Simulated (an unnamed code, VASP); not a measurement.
**One calculation of V, two programs**

```
V
1.0
     2.65006    0.00000    0.00000
    -1.32503    2.29502    0.00000
     0.00000    0.00000    9.28441
V
4
Direct
  0.00000 0.00000 0.00000
  0.00000 0.00000 0.50000
  0.33333 0.66667 0.25000
  0.66667 0.33333 0.75000
```

Alike in both runs: task single point; functional revPBE; k mesh 15 × 15 × 4; occupations fermi-dirac, width 0.1 eV; no spin polarisation.

```csv
,VASP,unnamed code
version,VASP 6.6.1,unnamed code
potentials or method,"VASP PAW PBE potentials, release 64 (V_sv)","plane waves (420 eV) with PAW, scalar-relativistic"
plane-wave cutoff (eV),520,420
valence electrons in the cell,52,52
```

```tsv
	VASP	unnamed code	unnamed code less VASP
pressure (GPa)	0.3	0.0	-0.25
traceless stress, the component that is largest in VASP (GPa)	-0.06	-0.08	-0.019
```

VASP's potentials were made for PBE, not for revPBE. The functional is the same, so the differences come from potentials, cutoffs and numerics.

Cost of the runs:

|  | VASP | unnamed code |
| --- | --- | --- |
| wall time | not given | 4.3 s |
| run on | 1 core | 2 threads |
| processor | AMD EPYC 9R45 (Zen 5) | Arm Neoverse V1 |
| launch command | `mpirun -np 1 vasp_std > vasp.out` | not recorded |

Each time is that of a single run on a shared host, so it is rough. A run may also have computed things that aren't shown. The unnamed code was a development build. These times show the scale of the cost.
